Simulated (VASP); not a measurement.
# BN (P6_3mc) in VASP: notebook

BN is run at these levels: LDA; tasks: relaxation of cell and atoms, single point.

Everything below comes from runs of VASP 6.6.1. Logs are shortened: lines on timing, memory, paths and dates and some standing lists are left out, and cuts for length are marked.

## Step 1: The cell of the first run

It takes space group P6_3mc (No. 186, hexagonal). The conventional cell has a = 2.536 Å, b = 2.536 Å, c = 4.199 Å, α = 90.00°, β = 90.00°, γ = 120.00°. Within 2.1 Å of B (site symmetry 3m) lie 4 N at 1.56 to 1.57 Å. Within 2.1 Å of N (site symmetry 3m) lie 4 B at 1.56 to 1.57 Å.

## Step 2: Relaxation of cell and atoms, LDA

The input, INCAR:

```
PREC     = Accurate       # precision mode
ENCUT    = 600            # plane-wave cutoff, eV
EDIFF    = 1E-7           # SCF threshold, eV
ISMEAR   = 0              # smearing method
SIGMA    = 0.01           # smearing width, eV
LREAL    = F              # projectors in reciprocal space
LASPH    = T              # aspherical terms in the spheres
NELM     = 120            # most SCF steps
ALGO     = Normal         # electronic algorithm
ISIF     = 3              # what is computed and relaxed
LWAVE    = F              # write WAVECAR
LCHARG   = F              # write CHGCAR
IBRION   = 2              # ionic algorithm
NSW      = 80             # ionic steps
EDIFFG   = -0.002         # ionic threshold
GGA_COMPAT= F            
NELMIN   = 4
```

The input, KPOINTS:

```
Automatic mesh
0
Gamma
  8 8 5
```

The input, POSCAR:

```
BN
1.0
    2.5360000000      0.0000000000      0.0000000000
   -1.2680000000      2.1962404240      0.0000000000
    0.0000000000      0.0000000000      4.1990000000
B N
2 2
Direct
    0.6666666667      0.3333333333      0.0000000000
    0.3333333333      0.6666666667      0.5000000000
    0.6666666667      0.3333333333      0.3750000000
    0.3333333333      0.6666666667      0.8750000000
```

Potentials or basis: VASP PAW LDA potentials, release 64 (B, N).

On the command line:

```
$ cat potpaw_LDA.64/B/POTCAR potpaw_LDA.64/N/POTCAR > POTCAR
$ mpirun -np 1 vasp_std > vasp.out
```

OUTCAR:

```text
PREC = Accurate
   ENCUT = 600
   EDIFF = 1E-7
   ISMEAR = 0
   LREAL = F
   LASPH = T
   NELM = 120
   ISIF = 3
   IBRION = 2
   NSW = 80
   EDIFFG = -0.002
   NELMIN = 4

 ion  position               nearest neighbor table
   1  0.667  0.333  0.000-   4 1.56   4 1.56   4 1.56   3 1.57
   2  0.333  0.667  0.500-   3 1.56   3 1.56   3 1.56   4 1.57
   3  0.667  0.333  0.375-   2 1.56   2 1.56   2 1.56   1 1.57
   4  0.333  0.667  0.875-   1 1.56   1 1.56   1 1.56   2 1.57

  LATTYP: Found a hexagonal cell.
 ALAT       =     2.5360000000
 C/A-ratio  =     1.6557570978

  Lattice vectors:

 A1 = (   2.5360000000,   0.0000000000,   0.0000000000)
 A2 = (  -1.2680000000,   2.1962404240,   0.0000000000)
 A3 = (   0.0000000000,   0.0000000000,   4.1990000000)

Analysis of symmetry for initial positions (statically):
=====================================================================
 Subroutine PRICEL returns:
 Original cell was already a primitive cell.

 Routine SETGRP: Setting up the symmetry group for a
 hexagonal supercell.

 Subroutine GETGRP returns: Found 12 space group operations
 (whereof  6 operations were pure point group operations)
 out of a pool of 24 trial point group operations.

The static configuration has the point symmetry C_3v.
 The point group associated with its full space group is C_6v.

Analysis of symmetry for dynamics (positions and initial velocities):
=====================================================================
 Subroutine PRICEL returns:
 Original cell was already a primitive cell.

 Routine SETGRP: Setting up the symmetry group for a
 hexagonal supercell.

 Subroutine GETGRP returns: Found 12 space group operations
 (whereof  6 operations were pure point group operations)
 out of a pool of 24 trial point group operations.

The dynamic configuration has the point symmetry C_3v.
 The point group associated with its full space group is C_6v.

 Subroutine INISYM returns: Found 12 space group operations
 (whereof  6 operations are pure point group operations),
 and found     1 'primitive' translations

----------------------------------------------------------------------------------------

                                     Primitive cell

  volume of cell :      23.3870

  direct lattice vectors                    reciprocal lattice vectors
     2.536000000  0.000000000  0.000000000     0.394321767  0.227661778  0.000000000
    -1.268000000  2.196240424  0.000000000     0.000000000  0.455323556  0.000000000
     0.000000000  0.000000000  4.199000000     0.000000000  0.000000000  0.238151941

  length of vectors
     2.536000000  2.536000000  4.199000000     0.455323556  0.455323556  0.238151941

  position of ions in fractional coordinates (direct lattice)
     0.666666667  0.333333333  0.000000000
     0.333333333  0.666666667  0.500000000
     0.666666667  0.333333333  0.375000000
     0.333333333  0.666666667  0.875000000

  ion indices of the primitive-cell ions
   primitive index   ion index
                 1           1
                 2           2
                 3           3
                 4           4

----------------------------------------------------------------------------------------

 KPOINTS: Automatic mesh

Automatic generation of k-mesh.
 Grid dimensions read from file:
 generate k-points for:    8    8    5

 Generating k-lattice:

  Cartesian coordinates                     Fractional coordinates (reciprocal lattice)
     0.049290221  0.028457722  0.000000000     0.125000000  0.000000000  0.000000000
     0.000000000  0.056915445  0.000000000     0.000000000  0.125000000  0.000000000
     0.000000000  0.000000000  0.047630388     0.000000000  0.000000000  0.200000000

  Length of vectors
     0.056915445  0.056915445  0.047630388

  Shift w.r.t. Gamma in fractional coordinates (k-lattice)
     0.000000000  0.000000000  0.000000000

 Subroutine IBZKPT returns following result:
 ===========================================

 Found     30 irreducible k-points:

 Following reciprocal coordinates:
            Coordinates               Weight
  0.000000  0.000000  0.000000      1.000000
  0.125000  0.000000  0.000000      6.000000
  0.250000  0.000000  0.000000      6.000000
  0.375000  0.000000  0.000000      6.000000
  0.500000  0.000000  0.000000      3.000000
  0.125000  0.125000  0.000000      6.000000
[... 16 lines left out ...]
  0.250000  0.000000  0.400000     12.000000
  0.375000  0.000000  0.400000     12.000000
 [... further k-points ...]
   k-points           NKPTS =     30   k-points in BZ     NKDIM =     30   number of bands    NBANDS=     12
   number of dos      NEDOS =    301   number of ions     NIONS =      4
   total plane-waves  NPLWV =  14400
   dimension x,y,z NGX =    20 NGY =   20 NGZ =   36
   dimension x,y,z NGXF=    40 NGYF=   40 NGZF=   72
   ions per type =               2   2
   NGX,Y,Z   is equivalent  to a cutoff of  13.11, 13.11, 14.25 a.u.
   NGXF,Y,Z  is equivalent  to a cutoff of  26.22, 26.22, 28.51 a.u.
 SYSTEM =  unknown system
   PREC   = accura    normal or accurate (medium, high low for compatibility)
   ISTART =      0    job   : 0-new  1-cont  2-samecut
   ICHARG =      2    charge: 1-file 2-atom 10-const
   ISPIN  =      1    spin polarized calculation?
   LNONCOLLINEAR =      F non collinear calculations
   LSORBIT =      F    spin-orbit coupling
   LASPH  =      T    aspherical Exc in radial PAW
   ENCUT  =  600.0 eV  44.10 Ry    6.64 a.u.   5.07  5.07  8.39*2*pi/ulx,y,z
   NELM   =    120;   NELMIN=  4; NELMDL= -5     # of ELM steps
   EDIFF  = 0.1E-06   stopping-criterion for ELM
   LREAL  =      F    real-space projection
   EDIFFG = -.2E-02   stopping-criterion for IOM
   NSW    =     80    number of steps for IOM
   IBRION =      2    ionic relax: 0-MD 1-quasi-New 2-CG
   NFREE  =      1    steps in history (QN), initial steepest desc. (CG)
   ISIF   =      3    stress and relaxation
   ISYM   =      2    0-nonsym 1-usesym 2-fastsym
   POTIM  = 0.5000    time-step for ionic-motion
   TEBEG  =    0.0;   TEEND  =   0.0 temperature during run
   PSTRESS=    0.0 pullay stress
   NELECT =      16.0000    total number of electrons
   NUPDOWN=      -1.0000    fix difference up-down
   EMIN   =  10.00;   EMAX   =-10.00  energy-range for DOS
   EFERMI =   0.00;   METHOD = LEGACY
   ISMEAR =     0;   SIGMA  =   0.01  broadening in eV -4-tet -1-fermi 0-gaus
   EFERMI_NEDOS =   21; number of points for ismear=-14 and -15
   IALGO  =     38    algorithm
   IMIX   =      4    mixing-type and parameters
     AMIX     =   0.40;   BMIX     =  1.00
     AMIX_MAG =   1.60;   BMIX_MAG =  1.00
  volume/ion in A,a.u.               =       5.85        39.46
  Fermi-wavevector in a.u.,A,eV,Ry     =   1.442524  2.725976 28.312044  2.080877
  Thomas-Fermi vector in A             =   2.561035
   LORBIT       =      0    0 simple, 1 ext, 2 COOP (PROOUT), +10 PAW based schemes
   GGA     = CA    functional components
   LHFCALC =     F    Hartree Fock is set to
   AEXX    =    0.0000 exact exchange contribution
   IVDW    =     0    specifies the selected vdW correction
   LEPSILON=     F    determine dielectric tensor
   LRPA    =     F    only Hartree local field effects (RPA)
 conjugate gradient relaxation of ions
 non-spin polarized calculation
 Gauss-broadening in eV      SIGMA  =   0.01
  energy-cutoff  :      600.00
  volume of cell :       23.39
 maximum number of plane-waves:       795
   NGX = 11   NGY = 11   NGZ = 17

--------------------------------------- Ionic step        1  -------------------------------------------

 number of electron      16.0000001 magnetization

 Free energy of the ion-electron system (eV)
  ---------------------------------------------------
  ext. energy  EPLUGINS =         0.00000000
  ---------------------------------------------------
  free energy    TOTEN  =       -38.75553402 eV

  energy without entropy =      -38.75553402  energy(sigma->0) =      -38.75553402

------------------------ aborting loop because EDIFF is reached ----------------------------------------

  FORCE on cell =-STRESS in cart. coord.  units (eV):
  Direction    XX          YY          ZZ          XY          YZ          ZX
  --------------------------------------------------------------------------------------
  -------------------------------------------------------------------------------------
  Total       -0.7612298     -0.7612298     -0.8808727      0.0000000      0.0000000     -0.0000000
  in kB      -52.1496462    -52.1496462    -60.3460367      0.0000000      0.0000000     -0.0000000
  external PRESSURE =     -54.8817764 kB  Pullay stress =       0.0000000 kB
[... 175 lines left out ...]
  energy  without entropy=      -38.7613456181  energy(sigma->0) =      -38.76134562

--------------------------------------- Ionic step        6  -------------------------------------------

 number of electron      16.0000002 magnetization

 Free energy of the ion-electron system (eV)
  ---------------------------------------------------
  ext. energy  EPLUGINS =         0.00000000
  ---------------------------------------------------
  free energy    TOTEN  =       -38.76134832 eV

  energy without entropy =      -38.76134832  energy(sigma->0) =      -38.76134832

 E-fermi :   7.9858     XC(G=0): -13.2134

 val. band max:        7.8622189012   @ k =   0.0000   0.0000   0.0000
 cond. band min:      13.1019452718   @ k =   0.3750   0.2500   0.0000
 fundamental gap:      5.2397263706
 Fermi energy:         7.9858360796

 k-point     1 :       0.0000    0.0000    0.0000
  band No.  band energies     occupation
      1     -12.6708      2.00000
      2      -8.3421      2.00000
      3      -3.3236      2.00000
      4       5.6771      2.00000
      5       5.6771      2.00000
      6       7.5665      2.00000
      7       7.8622      2.00000
      8       7.8622      2.00000
      9      16.1953      0.00000
     10      16.1953      0.00000
     11      16.4796      0.00000
     12      17.7695      0.00000
[... 331 lines left out ...]
 k-point    24 :       0.3750    0.0000    0.4000
  band No.  band energies     occupation
      1      -8.9392      2.00000
      2      -8.0579      2.00000
      3      -1.3585      2.00000
      4      -0.4854      2.00000
      5       3.0038      2.00000
      6       3.8684      2.00000
      7       4.6160      2.00000
      8       4.7362      2.00000
      9      14.5316      0.00000
     10      15.1609      0.00000
     11      18.2249      0.00000
     12      19.1860      0.00000

 [... further k-points ...]

------------------------ aborting loop because EDIFF is reached ----------------------------------------

  FORCE on cell =-STRESS in cart. coord.  units (eV):
  Direction    XX          YY          ZZ          XY          YZ          ZX
  --------------------------------------------------------------------------------------
  -------------------------------------------------------------------------------------
  Total       -0.0003440     -0.0003440      0.0018301      0.0000000      0.0000000      0.0000000
  in kB       -0.0239026     -0.0239026      0.1271535      0.0000000      0.0000000      0.0000000
  external PRESSURE =       0.0264494 kB  Pullay stress =       0.0000000 kB
[... 19 lines left out ...]
  FREE ENERGIE OF THE ION-ELECTRON SYSTEM (eV)
  ---------------------------------------------------
  free  energy   TOTEN  =       -38.7613483220 eV

  energy  without entropy=      -38.7613483220  energy(sigma->0) =      -38.76134832

 reached required accuracy - stopping structural energy minimisation
```

Run time: 25 s. Hardware: 1 thread of Intel Xeon 8481C, shared host; peak memory 0.13 GiB.

Results:

- Free energy: -38.7613 eV
- Relaxed volume: 5.76 Å³/atom
- Relaxed cell: a = 2.525 Å, b = 2.525 Å, c = 4.177 Å, α = 90.00°, β = 90.00°, γ = 120.00°
- Space group after relaxing (to 0.1 Å): P6_3mc (No. 186)
- Energy gained by relaxing: 1.5 meV/atom
- Ionic steps: 6
- Pressure after relaxing: 0.0 GPa
- Band gap on the k mesh: 5.24 eV (least direct gap 8.27 eV)

Step by step:
```
step  energy change (eV)  largest force (eV/Å)  pressure (GPa)  volume (Å³)
   1              0.0000                0.0496           -5.49        23.39
   2              0.0009                0.0483            6.20        22.72
   3             -0.0058                0.0056           -0.01        23.06
   4             -0.0058                0.0046            0.11        23.05
   5             -0.0058                0.0055           -0.09        23.07
   6             -0.0058                0.0005            0.00        23.06
```

Final structure:
```
CELL_PARAMETERS angstrom
2.52469 0.00000 0.00000
-1.26235 2.18645 0.00000
0.00000 0.00000 4.17739
ATOMIC_POSITIONS crystal
B 0.66667 0.33333 0.00030
B 0.33333 0.66667 0.50030
N 0.66667 0.33333 0.37470
N 0.33333 0.66667 0.87470
```

## Step 3: Single point, LDA

This run uses another cell than the first one, of 5.76 Å³/atom.

The input, INCAR:

```
  ALGO = Normal
  EDIFF = 1E-6
  ENCUT = 600
  GGA_COMPAT = F
  ISIF = 2
  ISMEAR = 0
  LASPH = T
  LCHARG = F
  LREAL = F
  LWAVE = F
  NBANDS = 16
  NELM = 120
  PREC = Accurate
  SIGMA = 0.01
```

The input, KPOINTS:

```
k-points
0
Gamma
  8 8 5
```

The input, POSCAR:

```
BN
1.0
    2.5232428761      0.0000000000      0.0000000000
   -1.2616214381      2.1851924307      0.0000000000
    0.0000000000      0.0000000000      4.1751047009
B N
2 2
Direct
    0.6666666667      0.3333333333      0.0003001339
    0.3333333333      0.6666666667      0.5003001339
    0.6666666667      0.3333333333      0.3746998661
    0.3333333333      0.6666666667      0.8746998661
```

Potentials or basis: VASP PAW LDA potentials, release 64 (B, N).

On the command line:

```
$ cat potpaw_LDA.64/B/POTCAR potpaw_LDA.64/N/POTCAR > POTCAR
$ mpirun -np 1 vasp_std > vasp.out
```

OUTCAR:

```text
EDIFF = 1E-6
   ENCUT = 600
   ISIF = 2
   ISMEAR = 0
   LASPH = T
   LREAL = F
   NELM = 120
   PREC = Accurate

 ion  position               nearest neighbor table
   1  0.667  0.333  0.000-   4 1.55   4 1.55   4 1.55   3 1.56
   2  0.333  0.667  0.500-   3 1.55   3 1.55   3 1.55   4 1.56
   3  0.667  0.333  0.375-   2 1.55   2 1.55   2 1.55   1 1.56
   4  0.333  0.667  0.875-   1 1.55   1 1.55   1 1.55   2 1.56

  LATTYP: Found a hexagonal cell.
 ALAT       =     2.5232428761
[... 654 lines left out ...]

  FORCE on cell =-STRESS in cart. coord.  units (eV):
  Direction    XX          YY          ZZ          XY          YZ          ZX
  --------------------------------------------------------------------------------------
  -------------------------------------------------------------------------------------
  Total        0.1023086      0.1023086      0.1015688     -0.0000000      0.0000000     -0.0000000
  in kB        7.1204385      7.1204385      7.0689464     -0.0000000      0.0000000     -0.0000000
  external PRESSURE =       7.1032744 kB  Pullay stress =       0.0000000 kB

 VOLUME and BASIS-vectors are now :
 -----------------------------------------------------------------------------
  energy-cutoff  :      600.00
  volume of cell :       23.02
      direct lattice vectors                 reciprocal lattice vectors
     2.523242876  0.000000000  0.000000000     0.396315396  0.228812801  0.000000000
    -1.261621438  2.185192431  0.000000000     0.000000000  0.457625601  0.000000000
     0.000000000  0.000000000  4.175104701     0.000000000  0.000000000  0.239514952

 POSITION                                       TOTAL-FORCE (eV/Angst)
 -----------------------------------------------------------------------------------
      1.26162      0.72840      0.00125         0.000000      0.000000      0.001665
     -0.00000      1.45679      2.08881        -0.000000     -0.000000      0.001665
      1.26162      0.72840      1.56441        -0.000000      0.000000     -0.001665
     -0.00000      1.45679      3.65196         0.000000     -0.000000     -0.001665
 -----------------------------------------------------------------------------------
    total drift:                                0.000000      0.000000     -0.000550

  FREE ENERGIE OF THE ION-ELECTRON SYSTEM (eV)
  ---------------------------------------------------
  free  energy   TOTEN  =       -38.7602147327 eV

  energy  without entropy=      -38.7602147327  energy(sigma->0) =      -38.76021473
```

OSZICAR:

```text
N       E                     dE             d eps       ncg     rms          rms(c)
DAV:   1     0.422365273597E+02    0.42237E+02   -0.93992E+03   960   0.110E+03
DAV:   2    -0.386174509137E+02   -0.80854E+02   -0.75201E+02  1352   0.232E+02
DAV:   3    -0.411277756682E+02   -0.25103E+01   -0.25033E+01  1128   0.373E+01
DAV:   4    -0.411332843464E+02   -0.55087E-02   -0.55084E-02  1136   0.212E+00
DAV:   5    -0.411332974986E+02   -0.13152E-04   -0.13152E-04  1072   0.965E-02    0.939E+00
DAV:   6    -0.390533492183E+02    0.20799E+01   -0.25428E+00  1168   0.142E+01    0.430E+00
DAV:   7    -0.388260382857E+02    0.22731E+00   -0.28965E-01  1232   0.426E+00    0.259E+00
DAV:   8    -0.387617593059E+02    0.64279E-01   -0.80653E-02  1200   0.209E+00    0.260E-01
DAV:   9    -0.387602617855E+02    0.14975E-02   -0.26013E-03  1048   0.508E-01    0.145E-01
DAV:  10    -0.387602159375E+02    0.45848E-04   -0.16090E-04  1248   0.110E-01    0.168E-02
DAV:  11    -0.387602149849E+02    0.95254E-06   -0.14265E-05  1144   0.330E-02    0.117E-02
DAV:  12    -0.387602147327E+02    0.25222E-06   -0.14591E-06   624   0.111E-02
   1 F= -.38760215E+02 E0= -.38760215E+02  d E =-.167514E-19
```

Run time: 7.9 s. Hardware: 1 thread of Intel Xeon 8481C, shared host; peak memory 0.13 GiB.

Results:

- Free energy: -38.7602 eV
- Pressure: 0.7 GPa
- Band gap on the k mesh: 5.24 eV (least direct gap 8.28 eV)

A k mesh can miss the band edges. LDA gaps usually lie below the measured ones, often by a third to a half.
